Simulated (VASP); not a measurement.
# NaCl (P6_3/mmc) in VASP: a series of runs

Runs on NaCl. Level: r2SCAN. Tasks: single point.

Everything below comes from runs of VASP 6.6.1. Logs are shortened: lines on timing, memory, paths and dates and some standing lists are left out, and cuts for length are marked.

### 1 The cell of the first run

It takes space group P6_3/mmc (No. 194, hexagonal). The conventional cell has a = 3.931 Å, b = 3.931 Å, c = 6.804 Å, α = 90.00°, β = 90.00°, γ = 120.00°. Within 3.7 Å of Na (site symmetry -3m) lie 6 Cl at 2.84 Å and 2 Na at 3.40 Å. Within 3.7 Å of Cl (site symmetry -6m2) lie 6 Na at 2.84 Å.

### 2 Single point, r2SCAN (22.76 Å³/atom)

POSCAR reads:

```
NaCl
1.0
    3.9308113223      0.0000000000      0.0000000000
   -1.9654056612      3.4041824626      0.0000000000
    0.0000000000      0.0000000000      6.8035219041
Na Cl
2 2
Direct
    0.0000000000      0.0000000000      0.0000000000
    0.0000000000      0.0000000000      0.5000000000
    0.3333333333      0.6666666667      0.2500000000
    0.6666666667      0.3333333333      0.7500000000
```

INCAR.step1 reads:

```
SYSTEM = NaCl
PREC = Accurate ; ENCUT = 520
ISMEAR = 0 ; SIGMA = 0.01
LREAL = .False. ; LASPH = .True.
NELM = 80 ; NBANDS = 22
GGA = PE ; ALGO = Normal
EDIFF = 1E-4 ; LWAVE = .True.
LCHARG = .False.
```

INCAR.step2 reads:

```
SYSTEM = NaCl
PREC = Accurate ; ENCUT = 520
EDIFF = 1E-6 ; ISMEAR = 0
SIGMA = 0.01 ; LREAL = .False.
LASPH = .True. ; NELM = 80
ALGO = Normal ; ISIF = 2
LWAVE = .False. ; LCHARG = .False.
METAGGA = R2SCAN ; LMIXTAU = .True.
NBANDS = 22 ; ISTART = 1
```

KPOINTS reads:

```
Automatic mesh
0
Gamma
  6 6 4
  0 0 0
```

Potentials or basis: VASP PAW PBE potentials, release 64 (Na_pv, Cl).

Started as:

```console
$ cat potpaw_PBE.64/Na_pv/POTCAR potpaw_PBE.64/Cl/POTCAR > POTCAR
$ cp INCAR.step1 INCAR
$ mpirun -np 1 vasp_std > vasp.out
$ cp INCAR.step2 INCAR
$ mpirun -np 1 vasp_std > vasp.out
```

OUTCAR:

```text
SYSTEM = NaCl
   PREC = Accurate
   ENCUT = 520
   EDIFF = 1E-6
   ISMEAR = 0
   LREAL = .False.
   LASPH = .True.
   NELM = 80
   ISIF = 2
   METAGGA = R2SCAN
   ISTART = 1

 ion  position               nearest neighbor table
   1  0.000  0.000  0.000-
   2  0.000  0.000  0.500-
   3  0.333  0.667  0.250-
   4  0.667  0.333  0.750-

  LATTYP: Found a hexagonal cell.
 ALAT       =     3.9308113223
 C/A-ratio  =     1.7308187410

  Lattice vectors:

 A1 = (   3.9308113223,   0.0000000000,   0.0000000000)
 A2 = (  -1.9654056612,   3.4041824626,   0.0000000000)
 A3 = (   0.0000000000,   0.0000000000,   6.8035219041)

Analysis of symmetry for initial positions (statically):
=====================================================================
 Subroutine PRICEL returns:
 Original cell was already a primitive cell.

 Routine SETGRP: Setting up the symmetry group for a
 hexagonal supercell.

 Subroutine GETGRP returns: Found 24 space group operations
 (whereof 12 operations were pure point group operations)
 out of a pool of 24 trial point group operations.

The static configuration has the point symmetry D_3d.
 The point group associated with its full space group is D_6h.

Analysis of symmetry for dynamics (positions and initial velocities):
=====================================================================
 Subroutine PRICEL returns:
 Original cell was already a primitive cell.

 Routine SETGRP: Setting up the symmetry group for a
 hexagonal supercell.

 Subroutine GETGRP returns: Found 24 space group operations
 (whereof 12 operations were pure point group operations)
 out of a pool of 24 trial point group operations.

The dynamic configuration has the point symmetry D_3d.
 The point group associated with its full space group is D_6h.

 Subroutine INISYM returns: Found 24 space group operations
 (whereof 12 operations are pure point group operations),
 and found     1 'primitive' translations

----------------------------------------------------------------------------------------

                                     Primitive cell

  volume of cell :      91.0393

  direct lattice vectors                    reciprocal lattice vectors
     3.930811322  0.000000000  0.000000000     0.254400407  0.146878143  0.000000000
    -1.965405661  3.404182463  0.000000000     0.000000000  0.293756287  0.000000000
     0.000000000  0.000000000  6.803521904     0.000000000  0.000000000  0.146982697

  length of vectors
     3.930811322  3.930811322  6.803521904     0.293756287  0.293756287  0.146982697

  position of ions in fractional coordinates (direct lattice)
     0.000000000  0.000000000  0.000000000
     0.000000000  0.000000000  0.500000000
     0.333333333  0.666666667  0.250000000
     0.666666667  0.333333333  0.750000000

  ion indices of the primitive-cell ions
   primitive index   ion index
                 1           1
                 2           2
                 3           3
                 4           4

----------------------------------------------------------------------------------------

 KPOINTS: Automatic mesh

Automatic generation of k-mesh.
 Grid dimensions read from file:
 generate k-points for:    6    6    4

 Generating k-lattice:

  Cartesian coordinates                     Fractional coordinates (reciprocal lattice)
     0.042400068  0.024479691  0.000000000     0.166666667 -0.000000000  0.000000000
     0.000000000  0.048959381  0.000000000     0.000000000  0.166666667  0.000000000
     0.000000000  0.000000000  0.036745674     0.000000000  0.000000000  0.250000000

  Length of vectors
     0.048959381  0.048959381  0.036745674

  Shift w.r.t. Gamma in fractional coordinates (k-lattice)
     0.000000000  0.000000000  0.000000000

 Subroutine IBZKPT returns following result:
 ===========================================

 Found     21 irreducible k-points:

 Following reciprocal coordinates:
            Coordinates               Weight
  0.000000  0.000000  0.000000      1.000000
  0.166667 -0.000000  0.000000      6.000000
  0.333333  0.000000  0.000000      6.000000
  0.500000  0.000000  0.000000      3.000000
  0.166667  0.166667  0.000000      6.000000
  0.333333  0.166667  0.000000     12.000000
[... 13 lines left out ...]
  0.333333  0.166667  0.500000     12.000000
  0.333333  0.333333  0.500000      2.000000
   k-points           NKPTS =     21   k-points in BZ     NKDIM =     21   number of bands    NBANDS=     22
   number of dos      NEDOS =    301   number of ions     NIONS =      4
   total plane-waves  NPLWV =  48600
   dimension x,y,z NGX =    30 NGY =   30 NGZ =   54
   dimension x,y,z NGXF=    60 NGYF=   60 NGZF=  108
   ions per type =               2   2
   NGX,Y,Z   is equivalent  to a cutoff of  12.69, 12.69, 13.20 a.u.
   NGXF,Y,Z  is equivalent  to a cutoff of  25.38, 25.38, 26.39 a.u.
 SYSTEM =  NaCl
   PREC   = accura    normal or accurate (medium, high low for compatibility)
   ISTART =      1    job   : 0-new  1-cont  2-samecut
   ICHARG =      0    charge: 1-file 2-atom 10-const
   ISPIN  =      1    spin polarized calculation?
   LNONCOLLINEAR =      F non collinear calculations
   LSORBIT =      F    spin-orbit coupling
   LASPH  =      T    aspherical Exc in radial PAW
   ENCUT  =  520.0 eV  38.22 Ry    6.18 a.u.   7.31  7.31 12.65*2*pi/ulx,y,z
   NELM   =     80;   NELMIN=  2; NELMDL=  0     # of ELM steps
   EDIFF  = 0.1E-05   stopping-criterion for ELM
   LREAL  =      F    real-space projection
   EDIFFG = 0.1E-04   stopping-criterion for IOM
   NSW    =      0    number of steps for IOM
   IBRION =     -1    ionic relax: 0-MD 1-quasi-New 2-CG
   NFREE  =      0    steps in history (QN), initial steepest desc. (CG)
   ISIF   =      2    stress and relaxation
   ISYM   =      2    0-nonsym 1-usesym 2-fastsym
   POTIM  = 0.5000    time-step for ionic-motion
   TEBEG  =    0.0;   TEEND  =   0.0 temperature during run
   PSTRESS=    0.0 pullay stress
   NELECT =      28.0000    total number of electrons
   NUPDOWN=      -1.0000    fix difference up-down
   EMIN   =  10.00;   EMAX   =-10.00  energy-range for DOS
   EFERMI =   0.00;   METHOD = LEGACY
   ISMEAR =     0;   SIGMA  =   0.01  broadening in eV -4-tet -1-fermi 0-gaus
   EFERMI_NEDOS =   21; number of points for ismear=-14 and -15
   IALGO  =     38    algorithm
   IMIX   =      4    mixing-type and parameters
     AMIX     =   0.40;   BMIX     =  1.00
     AMIX_MAG =   1.60;   BMIX_MAG =  1.00
  volume/ion in A,a.u.               =      22.76       153.59
  Fermi-wavevector in a.u.,A,eV,Ry     =   1.105057  2.088254 16.614759  1.221150
  Thomas-Fermi vector in A             =   2.241538
   LORBIT       =      0    0 simple, 1 ext, 2 COOP (PROOUT), +10 PAW based schemes
   METAGGA = R2SCAN    functional components
   LHFCALC =     F    Hartree Fock is set to
   AEXX    =    0.0000 exact exchange contribution
   IVDW    =     0    specifies the selected vdW correction
   LEPSILON=     F    determine dielectric tensor
   LRPA    =     F    only Hartree local field effects (RPA)
 non-spin polarized calculation
 Gauss-broadening in eV      SIGMA  =   0.01
  energy-cutoff  :      520.00
  volume of cell :       91.04
 maximum number of plane-waves:      2503
 NGX is ok and might be reduce to    30

 number of electron      28.0000004 magnetization

 Free energy of the ion-electron system (eV)
  ---------------------------------------------------
  ext. energy  EPLUGINS =         0.00000000
  ---------------------------------------------------
  free energy    TOTEN  =       -27.46038885 eV

  energy without entropy =      -27.46038885  energy(sigma->0) =      -27.46038885

 E-fermi :  -1.0748     XC(G=0):  -8.5714

 val. band max:       -1.1655150418   @ k =   0.0000   0.0000   0.0000
 cond. band min:       4.6008298655   @ k =   0.0000   0.0000   0.0000
 fundamental gap:      5.7663449073
 Fermi energy:        -1.0747642598

 k-point     1 :       0.0000    0.0000    0.0000
  band No.  band energies     occupation
      1     -22.9195      2.00000
      2     -22.8711      2.00000
      3     -22.8709      2.00000
      4     -22.8655      2.00000
      5     -22.8653      2.00000
      6     -22.8638      2.00000
[... 14 lines left out ...]
     21      11.1816      0.00000
     22      11.1817      0.00000

 k-point     2 :       0.1667   -0.0000    0.0000
  band No.  band energies     occupation
      1     -22.9169      2.00000
      2     -22.8770      2.00000
      3     -22.8722      2.00000
      4     -22.8696      2.00000
      5     -22.8664      2.00000
      6     -22.8632      2.00000
[... 14 lines left out ...]
     21      11.2428      0.00000
     22      11.4539      0.00000

 k-point     3 :       0.3333    0.0000    0.0000
  band No.  band energies     occupation
      1     -22.9119      2.00000
      2     -22.8889      2.00000
      3     -22.8780      2.00000
      4     -22.8745      2.00000
      5     -22.8683      2.00000
      6     -22.8619      2.00000
[... 14 lines left out ...]
     21      10.8558      0.00000
     22      12.7115      0.00000

 k-point     4 :       0.5000    0.0000    0.0000
  band No.  band energies     occupation
      1     -22.9096      2.00000
      2     -22.8946      2.00000
      3     -22.8822      2.00000
      4     -22.8756      2.00000
      5     -22.8693      2.00000
      6     -22.8613      2.00000
[... 14 lines left out ...]
     21      10.6308      0.00000
     22      14.1736      0.00000

 k-point     5 :       0.1667    0.1667    0.0000
  band No.  band energies     occupation
      1     -22.9131      2.00000
      2     -22.8848      2.00000
      3     -22.8751      2.00000
      4     -22.8751      2.00000
      5     -22.8687      2.00000
      6     -22.8622      2.00000
[... 342 lines left out ...]
 k-point    19 :       0.1667    0.1667    0.5000
  band No.  band energies     occupation
      1     -22.8883      2.00000
      2     -22.8883      2.00000
      3     -22.8794      2.00000
      4     -22.8794      2.00000
      5     -22.8719      2.00000
      6     -22.8719      2.00000
[... 14 lines left out ...]
     21      11.4368      0.00000
     22      11.4368      0.00000

 k-point    20 :       0.3333    0.1667    0.5000
  band No.  band energies     occupation
      1     -22.8870      2.00000
      2     -22.8870      2.00000
      3     -22.8843      2.00000
      4     -22.8843      2.00000
      5     -22.8751      2.00000
      6     -22.8751      2.00000
[... 14 lines left out ...]
     21      11.2096      0.00000
     22      11.2096      0.00000

 k-point    21 :       0.3333    0.3333    0.5000
  band No.  band energies     occupation
      1     -22.8845      2.00000
      2     -22.8845      2.00000
      3     -22.8835      2.00000
      4     -22.8835      2.00000
      5     -22.8806      2.00000
      6     -22.8806      2.00000
[... 14 lines left out ...]
     21      11.0102      0.00000
     22      11.0102      0.00000

------------------------ aborting loop because EDIFF is reached ----------------------------------------

  FORCE on cell =-STRESS in cart. coord.  units (eV):
  Direction    XX          YY          ZZ          XY          YZ          ZX
  --------------------------------------------------------------------------------------
  -------------------------------------------------------------------------------------
  Total       -0.4923262     -0.4923262     -0.6071932      0.0000000      0.0000000     -0.0000000
  in kB       -8.6643252     -8.6643252    -10.6858397      0.0000000      0.0000000     -0.0000000
  external PRESSURE =      -9.3381634 kB  Pullay stress =       0.0000000 kB

 VOLUME and BASIS-vectors are now :
 -----------------------------------------------------------------------------
  energy-cutoff  :      520.00
  volume of cell :       91.04
      direct lattice vectors                 reciprocal lattice vectors
     3.930811322  0.000000000  0.000000000     0.254400407  0.146878143  0.000000000
    -1.965405661  3.404182463  0.000000000     0.000000000  0.293756287  0.000000000
     0.000000000  0.000000000  6.803521904     0.000000000  0.000000000  0.146982697

 POSITION                                       TOTAL-FORCE (eV/Angst)
 -----------------------------------------------------------------------------------
      0.00000      0.00000      0.00000        -0.000000      0.000000      0.000000
      0.00000      0.00000      3.40176         0.000000      0.000000      0.000000
     -0.00000      2.26945      1.70088         0.000000      0.000000      0.000000
      1.96541      1.13473      5.10264         0.000000     -0.000000     -0.000000
 -----------------------------------------------------------------------------------
    total drift:                               -0.000000      0.000000     -0.000000

  FREE ENERGIE OF THE ION-ELECTRON SYSTEM (eV)
  ---------------------------------------------------
  free  energy   TOTEN  =       -27.4603888537 eV

  energy  without entropy=      -27.4603888537  energy(sigma->0) =      -27.46038885
```

Wall time 83 s (1 thread of Intel Xeon 6975P-C (Granite Rapids), shared host); peak memory 0.22 GiB.

Results:

```yaml
Free_energy: -27.4604 eV
Pressure: -0.9 GPa
Band_gap_on_the_k_mesh: 5.77 eV
```

Stress tensor (GPa, compression positive):
```
-0.87  0.00  0.00
 0.00 -0.87  0.00
 0.00  0.00 -1.07
```

Caveat: the PAW data sets were made with another functional, which shifts forces and pressure a little. A k mesh can miss the band edges.

### 3 Single point, r2SCAN (23.42 Å³/atom)

This run uses another cell than the first one, of 23.42 Å³/atom.

POSCAR reads:

```
NaCl
1.0
    3.9686099038      0.0000000000      0.0000000000
   -1.9843049519      3.4369169944      0.0000000000
    0.0000000000      0.0000000000      6.8689443973
Na Cl
2 2
Direct
    0.0000000000      0.0000000000      0.0000000000
    0.0000000000      0.0000000000      0.5000000000
    0.3333333333      0.6666666667      0.2500000000
    0.6666666667      0.3333333333      0.7500000000
```

INCAR.step1 reads:

```
PREC = Accurate
ENCUT = 520
ISMEAR = 0
SIGMA = 0.01
LREAL = F
LASPH = T
NELM = 100
NBANDS = 22
GGA = PE
ALGO = Normal
EDIFF = 1E-4
LWAVE = T
LCHARG = F
```

INCAR.step2 reads:

```
PREC = Accurate
ENCUT = 520
EDIFF = 1E-6
ISMEAR = 0
SIGMA = 0.01
LREAL = F
LASPH = T
NELM = 100
ALGO = Normal
ISIF = 2
LWAVE = F
LCHARG = T
METAGGA = R2SCAN
LMIXTAU = T
LELF = T
LVHAR = T
NBANDS = 22
ISTART = 1
```

KPOINTS reads:

```
Automatic mesh
0
Gamma
  6 6 4
```

Potentials or basis: VASP PAW PBE potentials, release 64 (Na_pv, Cl).

Started as:

```console
$ cat potpaw_PBE.64/Na_pv/POTCAR potpaw_PBE.64/Cl/POTCAR > POTCAR
$ cp INCAR.step1 INCAR
$ mpirun -np 1 vasp_std > vasp.out
$ cp INCAR.step2 INCAR
$ mpirun -np 1 vasp_std > vasp.out
```

It took 89 s on 1 thread of Intel Xeon 6975P-C (Granite Rapids), shared host; peak memory 0.22 GiB.

It converged, with:

```
Free energy            : -27.4403 eV
Pressure               : -1.5 GPa
Band gap on the k mesh : 5.65 eV
```

Levels at points of the mesh, in eV from the valence-band top:
```tsv
k point	band 11	band 12	band 13	band 14	band 15	band 16	band 17	band 18
(0.00, 0.00, 0.00)	-0.20	-0.20	0.00	0.00	5.65	7.94	10.77	10.79
(0.50, 0.00, 0.00)	-1.03	-0.60	-0.53	-0.30	8.24	8.61	8.90	10.45
(0.00, 0.00, 0.50)	-0.10	-0.10	-0.10	-0.10	7.08	7.08	10.31	10.31
(0.50, 0.00, 0.50)	-0.62	-0.62	-0.42	-0.42	8.13	8.13	9.55	9.55
```

Caveat: the PAW data sets were made with another functional, which shifts forces and pressure a little. A k mesh can miss the band edges.
